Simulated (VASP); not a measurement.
## Si: vibrations by perturbation theory with LDA

Si:

```
Si
1.0
     0.00000    2.67831    2.67831
     2.67831    0.00000    2.67831
     2.67831    2.67831    0.00000
Si
2
Direct
  0.00000 0.00000 0.00000
  0.25000 0.25000 0.25000
```

```yaml
Program: VASP 6.6.1
Task: vibrations by perturbation theory
Functional: LDA
Potentials_or_basis: VASP PAW LDA potentials, release 64 (Si)
Cutoff: 500 eV
k_mesh: 12 × 12 × 12
Occupations: gaussian, width 0.01 eV
Spin: no spin polarisation
Dipole_correction: no
Further_INCAR_settings: ALGO = Normal; EDIFF = 1e-08; IBRION = 8; NSW = 1
```

- Highest phonon frequency at Γ: 526 cm⁻¹

Phonon frequencies in cm⁻¹ (negative: imaginary):
```
              q point        frequencies
(0.000, 0.000, 0.000)  0 0 0 526 526 526
```

It took 120 s on 1 thread of Intel(R) Xeon(R) Processor (Emerald Rapids), with other jobs on the host, peak memory 0.27 GiB.

Caveat: the cell stands under pressure or tension, which shifts response properties.
